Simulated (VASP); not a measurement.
# Ti12B24F (a cell with a defect) in VASP: single point with PBE

Aim: the single point of Ti12B24F (a cell with a defect) with PBE.

Program: VASP 6.6.1. These are calculated values, not measurements. Logs are shortened: lines on timing, memory, paths and dates and some standing lists are left out, and cuts for length are marked.

## (1) The cell of the first run

The cell holds a defect, 37 atoms: a = 6.064 Å, b = 9.095 Å, c = 6.448 Å, α = 90.00°, β = 90.00°, γ = 120.00°.

## (2) Single point, PBE

File INCAR:

```
  PREC = Accurate
  ENCUT = 520
  EDIFF = 1E-7
  ISMEAR = 1
  SIGMA = 0.1
  LREAL = Auto
  LASPH = T
  NELM = 100
  ALGO = Normal
  ISIF = 2
  LWAVE = F
  LCHARG = F
  GGA = PE
  NBANDS = 136
```

File KPOINTS:

```
regular mesh
0
Gamma
  2 2 2
```

File POSCAR:

```
Ti12B24F
1.0
    6.0635047200      0.0000000600      0.0000000000
   -4.5476286100      7.8767236400      0.0000000000
    0.0000000000      0.0000000000      6.4483601600
Ti B F
12 24 1
Direct
   -0.0031964800     -0.0161888700     -0.0000059600
    0.0024231200     -0.0037425600      0.5001767100
    0.0391732300      0.3621606800      0.0000900500
    0.0158869000      0.3438903100      0.5001770900
   -0.0071333000      0.6659178500      0.0001905600
   -0.0062317800      0.6650639200      0.5000576500
    0.4573566800     -0.0207301400     -0.0000335100
    0.4832656800     -0.0130982300      0.5001322500
    0.5041163300      0.3365018300      0.0001981600
    0.5092008600      0.3413371900      0.5002340700
    0.5072945900      0.6753203300      0.0000835400
    0.5006513600      0.6677898200      0.5001782400
    0.1650436200      0.2182178300      0.2649141300
    0.3363530500      0.1196124200      0.2573520000
    0.1648851700      0.2181637300      0.7355207000
    0.3363227100      0.1196127900      0.7429502200
    0.1629052100      0.5508877800      0.2530095500
    0.3372739400      0.4517887100      0.2502985000
    0.1629638900      0.5509091900      0.7472768500
    0.3372483600      0.4517382700      0.7500685100
    0.1569506100      0.8818635700      0.2503221900
    0.3322104100      0.7832229200      0.2545481100
    0.1568941500      0.8818004100      0.7499286800
    0.3322723100      0.7832245300      0.7457328800
    0.6555584300      0.2161642400      0.2754218900
    0.8355227700      0.1198204700      0.3098166500
    0.6556231800      0.2161071400      0.7251543000
    0.8355424100      0.1198171500      0.6908087600
    0.6617108300      0.5483898700      0.2509847000
    0.8333844200      0.4490204400      0.2507609200
    0.6617012700      0.5484186400      0.7494002400
    0.8334618000      0.4490975800      0.7495903200
    0.6577409200      0.8815641800      0.2613344500
    0.8321331100      0.7836918700      0.2545786900
    0.6578562600      0.8817061200      0.7390554800
    0.8320544400      0.7836402500      0.7457299900
   -0.1800445100      0.1243349400      0.0007205400
```

Potentials or basis: VASP PAW PBE potentials, release 64 (Ti_sv, B, F).

On the command line:

```bash
$ cat potpaw_PBE.64/Ti_sv/POTCAR potpaw_PBE.64/B/POTCAR potpaw_PBE.64/F/POTCAR > POTCAR
$ mpirun -np 1 vasp_std > vasp.out
```

OUTCAR:

```text
PREC = Accurate
   ENCUT = 520
   EDIFF = 1E-7
   ISMEAR = 1
   LREAL = Auto
   LASPH = T
   NELM = 100
   ISIF = 2
   GGA = PE

 ion  position               nearest neighbor table
   1  0.997  0.984  1.000-  37 2.04  36 2.28  34 2.28  23 2.30  21 2.30  16 2.44  14 2.44  35 2.45
                            33 2.45  15 2.51  13 2.52   7 2.81   5 2.88  11 2.89
   2  0.002  0.996  0.500-  26 2.22  28 2.22  34 2.31  36 2.31  13 2.31  15 2.31  23 2.35  21 2.35
                            16 2.35  14 2.35  35 2.38  33 2.38
   3  0.039  0.362  0.000-  37 1.89  19 2.21  17 2.21  20 2.25  18 2.25  32 2.40  30 2.40  15 2.49
                            13 2.49  11 2.84   5 2.91
   4  0.016  0.344  0.500-  26 2.15  28 2.15  19 2.28  17 2.28  20 2.33  18 2.33  13 2.34  15 2.34
                            25 2.38  27 2.39  30 2.40  32 2.41
   5  0.993  0.666  0.000-  21 2.34  23 2.34  32 2.35  30 2.35  29 2.38  31 2.38  34 2.41  36 2.42
                            22 2.42  24 2.42  17 2.43  19 2.43   7 2.83   1 2.88   3 2.91
   6  0.994  0.665  0.500-  30 2.34  32 2.34  21 2.35  23 2.35  29 2.37  31 2.37  22 2.38  24 2.38
                            34 2.38  36 2.39  17 2.39  19 2.40
   7  0.457  0.979  1.000-  37 1.92  23 2.26  24 2.26  21 2.26  22 2.26  16 2.42  14 2.42  35 2.48
                            33 2.49   1 2.81   5 2.83
   8  0.483  0.987  0.500-  26 2.22  28 2.23  22 2.25  24 2.25  25 2.32  27 2.32  33 2.33  35 2.33
                            21 2.35  23 2.35  14 2.40  16 2.40
   9  0.504  0.337  0.000-  29 2.32  31 2.32  30 2.37  32 2.37  14 2.38  16 2.38  20 2.41  18 2.41
                            13 2.47  15 2.47  27 2.49  25 2.49
  10  0.509  0.341  0.500-  25 2.28  27 2.28  31 2.29  29 2.29  32 2.34  30 2.34  16 2.35  14 2.35
                            13 2.36  15 2.36  20 2.40  18 2.40
  11  0.507  0.675  0.000-  35 2.34  33 2.34  36 2.37  34 2.37  20 2.39  18 2.39  24 2.41  22 2.41
                            31 2.43  29 2.43  19 2.44  17 2.44   3 2.84   1 2.89
  12  0.501  0.668  0.500-  33 2.28  35 2.28  18 2.34  20 2.34  36 2.35  34 2.35  19 2.38  17 2.38
                            24 2.39  22 2.39  31 2.40  29 2.40
  13  0.165  0.218  0.265-  14 1.68  26 1.76  18 1.84   2 2.31   4 2.34  10 2.36   9 2.47   3 2.49
                             1 2.52
  14  0.336  0.120  0.257-  13 1.68  25 1.68  21 1.87  10 2.35   2 2.35   9 2.38   8 2.40   7 2.42
                             1 2.44
  15  0.165  0.218  0.736-  16 1.68  28 1.76  20 1.84   2 2.31   4 2.34  10 2.36   9 2.47   3 2.49
                             1 2.51
  16  0.336  0.120  0.743-  15 1.68  27 1.68  23 1.87  10 2.35   2 2.35   9 2.38   8 2.40   7 2.42
                             1 2.44
  17  0.163  0.551  0.253-  18 1.70  30 1.73  22 1.83   3 2.21   4 2.28  12 2.38   6 2.39   5 2.43
                            11 2.44
  18  0.337  0.452  0.250-  17 1.70  29 1.71  13 1.84   3 2.25   4 2.33  12 2.34  11 2.39  10 2.40
                             9 2.41
  19  0.163  0.551  0.747-  20 1.70  32 1.73  24 1.83   3 2.21   4 2.28  12 2.38   6 2.40   5 2.43
                            11 2.44
  20  0.337  0.452  0.750-  19 1.70  31 1.71  15 1.84   3 2.25   4 2.33  12 2.34  11 2.39  10 2.40
[... 14 lines left out ...]
                            11 2.43
  30  0.833  0.449  0.251-  29 1.69  17 1.73  25 1.84   6 2.34  10 2.34   5 2.35   9 2.37   3 2.40
                             4 2.40
  31  0.662  0.548  0.749-  32 1.69  20 1.71  36 1.85  10 2.29   9 2.32   6 2.37   5 2.38  12 2.40
                            11 2.43
  32  0.833  0.449  0.750-  31 1.69  19 1.73  27 1.84   6 2.34  10 2.34   5 2.35   9 2.37   3 2.40
                             4 2.41
  33  0.658  0.882  0.261-  34 1.69  22 1.71  26 1.90  12 2.28   8 2.33  11 2.34   2 2.38   1 2.45
                             7 2.49
  34  0.832  0.784  0.255-  33 1.69  21 1.71  29 1.85   1 2.28   2 2.31  12 2.35  11 2.37   6 2.38
                             5 2.41
  35  0.658  0.882  0.739-  36 1.69  24 1.71  28 1.90  12 2.28   8 2.33  11 2.34   2 2.38   1 2.45
                             7 2.48
  36  0.832  0.784  0.746-  35 1.69  23 1.71  31 1.85   1 2.28   2 2.31  12 2.35  11 2.37   6 2.39
                             5 2.42
  37  0.820  0.124  0.001-   3 1.89   7 1.92  26 2.00  28 2.00   1 2.04

  LATTYP: Found a simple monoclinic cell.
 ALAT       =     6.0635047200
 B/A-ratio  =     1.0634707909
 C/A-ratio  =     1.3228756557
 COS(beta)  =    -0.1889822375

  Lattice vectors:

 A1 = (   6.0635047200,   0.0000000600,   0.0000000000)
 A2 = (   0.0000000000,   0.0000000000,   6.4483601600)
 A3 = (  -1.5158761100,  -7.8767237000,   0.0000000000)

Analysis of symmetry for initial positions (statically):
=====================================================================
 Subroutine PRICEL returns:
 Original cell was already a primitive cell.

 Routine SETGRP: Setting up the symmetry group for a
 simple monoclinic supercell.

 Subroutine GETGRP returns: Found  1 space group operations
 (whereof  1 operations were pure point group operations)
 out of a pool of  4 trial point group operations.

The static configuration has the point symmetry C_1 .

Analysis of symmetry for dynamics (positions and initial velocities):
[... 112 lines left out ...]
 KPOINTS: regular mesh

Automatic generation of k-mesh.
 Grid dimensions read from file:
 generate k-points for:    2    2    2

 Generating k-lattice:

  Cartesian coordinates                     Fractional coordinates (reciprocal lattice)
     0.082460560  0.047608628  0.000000000     0.500000000 -0.000000000  0.000000000
    -0.000000001  0.063478169  0.000000000     0.000000000  0.500000000  0.000000000
     0.000000000  0.000000000  0.077539093     0.000000000  0.000000000  0.500000000

  Length of vectors
     0.095217254  0.063478169  0.077539093

  Shift w.r.t. Gamma in fractional coordinates (k-lattice)
     0.000000000  0.000000000  0.000000000

 Subroutine IBZKPT returns following result:
 ===========================================

 Found      8 irreducible k-points:

 Following reciprocal coordinates:
            Coordinates               Weight
  0.000000  0.000000  0.000000      1.000000
  0.500000  0.000000  0.000000      1.000000
  0.000000  0.500000  0.000000      1.000000
  0.500000  0.500000  0.000000      1.000000
  0.000000  0.000000  0.500000      1.000000
  0.500000  0.000000  0.500000      1.000000
  0.000000  0.500000  0.500000      1.000000
  0.500000  0.500000  0.500000      1.000000
   k-points           NKPTS =      8   k-points in BZ     NKDIM =      8   number of bands    NBANDS=    136
   number of dos      NEDOS =    301   number of ions     NIONS =     37
   total plane-waves  NPLWV = 161280
   dimension x,y,z NGX =    48 NGY =   70 NGZ =   48
   dimension x,y,z NGXF=    96 NGYF=  140 NGZF=   96
   ions per type =              12  24   1
   NGX,Y,Z   is equivalent  to a cutoff of  13.16, 12.79, 12.37 a.u.
   NGXF,Y,Z  is equivalent  to a cutoff of  26.32, 25.59, 24.75 a.u.
 SYSTEM =  unknown system
   PREC   = accura    normal or accurate (medium, high low for compatibility)
   ISTART =      0    job   : 0-new  1-cont  2-samecut
   ICHARG =      2    charge: 1-file 2-atom 10-const
   ISPIN  =      1    spin polarized calculation?
   LNONCOLLINEAR =      F non collinear calculations
   LSORBIT =      F    spin-orbit coupling
   LASPH  =      T    aspherical Exc in radial PAW
   ENCUT  =  520.0 eV  38.22 Ry    6.18 a.u.  11.27 16.91 11.99*2*pi/ulx,y,z
   NELM   =    100;   NELMIN=  2; NELMDL= -5     # of ELM steps
   EDIFF  = 0.1E-06   stopping-criterion for ELM
   LREAL  =      T    real-space projection
   EDIFFG = 0.1E-05   stopping-criterion for IOM
   NSW    =      0    number of steps for IOM
   IBRION =     -1    ionic relax: 0-MD 1-quasi-New 2-CG
   NFREE  =      0    steps in history (QN), initial steepest desc. (CG)
   ISIF   =      2    stress and relaxation
   ISYM   =      2    0-nonsym 1-usesym 2-fastsym
   POTIM  = 0.5000    time-step for ionic-motion
   TEBEG  =    0.0;   TEEND  =   0.0 temperature during run
   PSTRESS=    0.0 pullay stress
   NELECT =     223.0000    total number of electrons
   NUPDOWN=      -1.0000    fix difference up-down
   EMIN   =  10.00;   EMAX   =-10.00  energy-range for DOS
   EFERMI =   0.00;   METHOD = LEGACY
   ISMEAR =     1;   SIGMA  =   0.10  broadening in eV -4-tet -1-fermi 0-gaus
   EFERMI_NEDOS =   21; number of points for ismear=-14 and -15
   IALGO  =     38    algorithm
   IMIX   =      4    mixing-type and parameters
     AMIX     =   0.40;   BMIX     =  1.00
     AMIX_MAG =   1.60;   BMIX_MAG =  1.00
  volume/ion in A,a.u.               =       8.32        56.17
  Fermi-wavevector in a.u.,A,eV,Ry     =   1.470066  2.778022 29.403480  2.161095
  Thomas-Fermi vector in A             =   2.585368
   LORBIT       =      0    0 simple, 1 ext, 2 COOP (PROOUT), +10 PAW based schemes
   GGA     = PE    functional components
   LHFCALC =     F    Hartree Fock is set to
   AEXX    =    0.0000 exact exchange contribution
   IVDW    =     0    specifies the selected vdW correction
   LEPSILON=     F    determine dielectric tensor
   LRPA    =     F    only Hartree local field effects (RPA)
 non-spin polarized calculation
 Methfessel and Paxton  Order N= 1 SIGMA  =   0.10
  energy-cutoff  :      520.00
  volume of cell :      307.98
 maximum number of plane-waves:      8324
 NGX is ok and might be reduce to    48

 number of electron     223.0000004 magnetization

 Free energy of the ion-electron system (eV)
  ---------------------------------------------------
  ext. energy  EPLUGINS =         0.00000000
  ---------------------------------------------------
  free energy    TOTEN  =      -289.36364680 eV

  energy without entropy =     -289.36924321  energy(sigma->0) =     -289.36551227

 E-fermi :  10.3585     XC(G=0): -12.8591

 val. band max:       10.3226848269   @ k =   0.0000   0.0000   0.5000
 cond. band min:      10.4138564954   @ k =   0.5000   0.5000   0.5000
 fundamental gap:      0.0911716685
 Fermi energy:        10.3584693608

 k-point     1 :       0.0000    0.0000    0.0000
  band No.  band energies     occupation
      1     -46.8839      2.00000
      2     -46.8575      2.00000
      3     -46.8275      2.00000
      4     -46.7202      2.00000
      5     -46.7036      2.00000
      6     -46.6614      2.00000
[... 997 lines left out ...]
    122      11.6446     -0.00000
    123      11.7799     -0.00000
 [bands above 123 left out]

------------------------ aborting loop because EDIFF is reached ----------------------------------------

  FORCE on cell =-STRESS in cart. coord.  units (eV):
  Direction    XX          YY          ZZ          XY          YZ          ZX
  --------------------------------------------------------------------------------------
  -------------------------------------------------------------------------------------
  Total       20.9555918     24.6871206     23.4822180      1.9240427      0.0265762      0.0054212
  in kB      109.0164149    128.4287938    122.1605784     10.0093686      0.1382561      0.0282026
  external PRESSURE =     119.8685957 kB  Pullay stress =       0.0000000 kB

 VOLUME and BASIS-vectors are now :
 -----------------------------------------------------------------------------
  energy-cutoff  :      520.00
  volume of cell :      307.98
      direct lattice vectors                 reciprocal lattice vectors
     6.063504720  0.000000060  0.000000000     0.164921121  0.095217255  0.000000000
    -4.547628610  7.876723640  0.000000000    -0.000000001  0.126956339  0.000000000
     0.000000000  0.000000000  6.448360160     0.000000000  0.000000000  0.155078187

 POSITION                                       TOTAL-FORCE (eV/Angst)
 -----------------------------------------------------------------------------------
      1.57012      7.74921      6.44832        -0.192993      1.313516      0.010831
     -4.51592      7.84724      3.22532        -0.572319      0.016231     -0.008503
     -1.40945      2.85264      0.00058        -1.083026      0.108143      0.001681
     -1.46756      2.70873      3.22532        -0.939654      0.041872     -0.004953
      2.99190      5.24525      0.00123         0.280091     -0.564945     -0.001916
      3.00125      5.23852      3.22455         0.194095     -0.031212      0.011234
[... 29 lines left out ...]
      1.48146      6.17252      4.80874         0.320704     -1.502424      0.052420
      4.40637      0.97935      0.00465         0.877801     -0.976004     -0.001640
 -----------------------------------------------------------------------------------
    total drift:                               -0.002132      0.035313     -0.002386

  FREE ENERGIE OF THE ION-ELECTRON SYSTEM (eV)
  ---------------------------------------------------
  free  energy   TOTEN  =      -289.3636468049 eV

  energy  without entropy=     -289.3692432086  energy(sigma->0) =     -289.36551227
```

It took 8.7 min on 1 thread of Intel Xeon Platinum 8559C (Emerald Rapids), shared host; peak memory 0.51 GiB.

What came out:

- Free energy: -289.3636 eV
- Pressure: 12.0 GPa
- Largest force: 1.639 eV/Å
- Band gap on the k mesh: zero (an odd number of electrons rules out a gap without spin polarisation)

Forces on the atoms (eV/Å):
```
Ti  -0.193  1.314  0.011
Ti  -0.572  0.016 -0.009
Ti  -1.083  0.108  0.002
Ti  -0.940  0.042 -0.005
Ti   0.280 -0.565 -0.002
Ti   0.194 -0.031  0.011
Ti  -0.131  0.740  0.011
Ti  -0.001  1.301  0.000
Ti  -0.140 -0.767 -0.003
Ti  -0.450 -0.633 -0.001
Ti   0.055 -0.390  0.007
Ti   0.085 -0.065 -0.005
B   -0.125  1.217 -0.232
B    0.178 -1.420 -0.316
B   -0.118  1.217  0.240
B    0.180 -1.421  0.316
B   -0.339  1.445  0.009
B    0.473 -0.992  0.139
B   -0.342  1.445 -0.010
B    0.473 -0.985 -0.143
B   -0.175  1.070  0.126
B    0.164 -1.521 -0.103
B   -0.176  1.069 -0.135
B    0.158 -1.523  0.098
B    0.026  1.420 -0.428
B    0.378 -1.374 -0.463
B    0.021  1.421  0.433
B    0.375 -1.379  0.455
B   -0.295  1.612  0.013
B    0.546 -1.113  0.042
B   -0.290  1.607 -0.015
B    0.543 -1.116 -0.042
B   -0.140  1.123  0.002
B    0.318 -1.508 -0.056
B   -0.139  1.117  0.001
B    0.321 -1.502  0.052
F    0.878 -0.976 -0.002
```

Levels at points of the mesh, in eV from the Fermi level:
```tsv
k point	band 108	band 109	band 110	band 111	band 112	band 113	band 114	band 115
(0.00, 0.00, 0.00)	-1.03	-0.91	-0.74	-0.61	-0.11	0.10	0.26	0.52
(0.50, 0.00, 0.00)	-1.41	-1.13	-0.95	-0.54	-0.25	0.16	0.64	0.87
(0.00, 0.50, 0.00)	-1.06	-1.03	-0.73	-0.43	-0.36	0.06	0.32	0.58
(0.50, 0.50, 0.00)	-0.96	-0.88	-0.54	-0.26	-0.18	0.11	0.33	0.36
(0.00, 0.00, 0.50)	-1.42	-1.11	-0.11	-0.04	0.28	0.31	0.56	0.57
(0.50, 0.00, 0.50)	-1.44	-1.42	-1.00	-0.70	0.10	0.39	0.47	0.68
(0.00, 0.50, 0.50)	-1.07	-0.89	-0.88	-0.59	0.21	0.43	0.61	0.74
(0.50, 0.50, 0.50)	-1.23	-0.95	-0.70	-0.58	0.06	0.06	0.18	0.37
```

Caveat: the k points lie up to 0.53 Å⁻¹ apart, too coarse for converged energies and pressures of a metal; an odd number of electrons without spin polarisation forces a metal; a magnetic or distorted state may lie lower.

The gap in the log of VASP goes by the Fermi energy; the results here count the filled bands.